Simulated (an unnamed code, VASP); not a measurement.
ZrC in VASP and in the unnamed code

The input INCAR:

```
PREC = Accurate ; ENCUT = 600
EDIFF = 1E-7 ; ISMEAR = 0
SIGMA = 0.1 ; LREAL = False
LASPH = True ; NELM = 120
ALGO = Normal ; ISIF = 3
LWAVE = False ; LCHARG = False
GGA = CA ; IBRION = 2
NSW = 100 ; EDIFFG = -0.002
GGA_COMPAT = False ; NELMIN = 4
```

KPOINTS

```
Automatic mesh
0
Gamma
  16 16 16
```

The input POSCAR:

```
ZrC
1.0
    0.0000000000      2.3210646206      2.3210646206
    2.3210646206      0.0000000000      2.3210646206
    2.3210646206      2.3210646206      0.0000000000
Zr C
1 1
Direct
    0.5000000000      0.5000000000      0.5000000000
    0.0000000000      0.0000000000      0.0000000000
```

Input for the unnamed code:

```yaml
crystal:
  lattice:
    - [0.0, 2.3210646206, 2.3210646206]
    - [2.3210646206, 0.0, 2.3210646206]
    - [2.3210646206, 2.3210646206, 0.0]
  atoms:
    - { symbol: Zr, position: [0.5, 0.5, 0.5] }
    - { symbol: C, position: [0.0, 0.0, 0.0] }
basis:
  ecutwfc: 420
kpoints:
  mp_grid: { grid: [16, 16, 16] }
hamiltonian:
  xc: lda
  pseudopotentials: { kind: paw, paw: { folder: soft_1 } }
scf:
  occupations: { method: gaussian, width: 0.1 }
output:
  forces: true
  stress: true
  eigenvalues: true
  write_density: true
  write_potential: true
  elf: true
  volumetric_format: npy
relax:
  adjacent_minimum: "off"
  f_tol: 0.002
  max_steps: 80
  cell: { stress_tol: 0.02 }
```

Alike in both runs: task relaxation of cell and atoms; functional LDA; k mesh 16 × 16 × 16; occupations gaussian, width 0.1 eV; no spin polarisation.

|  | VASP | unnamed code |
| --- | --- | --- |
| version | VASP 6.6.1 | unnamed code |
| potentials or method | VASP PAW LDA potentials, release 64 (Zr_sv, C), cutoff 600 eV | scalar-relativistic, plane waves, PAW |
| valence electrons in the cell | 16 | 16 |

```tsv
	VASP	unnamed code	unnamed code less VASP
gap on the k mesh at the Fermi level, each at its own relaxed structure (eV)	none	none	-
relaxed volume (Å³/atom)	12.53	12.50	-0.021
relaxed cell length with the largest relative difference (Å)	3.284	3.282	-0.0019
```

LDA's correlation is that of Perdew and Zunger in VASP and of Perdew and Wang (1992) in the unnamed code. A gap of «none» marks a metal or a gap that the smearing closes.

Run times:

|  | VASP | unnamed code |
| --- | --- | --- |
| wall time | not given | 2 s |
| run on | 1 core | 2 threads |
| processor | Intel Xeon Platinum 8375C (Ice Lake) | Intel Xeon 6975P-C (Granite Rapids) |
| launch command | `mpirun -np 1 vasp_std > vasp.out` | `dft run input.yaml --threads 2 --pin off --max-ram 5120MiB --backend cpu --events-out ev --progress --plain --runs-dir out` |

Each run was timed once on a host shared with other jobs, which can slow it. The unnamed code's time covers its whole relaxation, of 2 steps. The unnamed code was a development build.
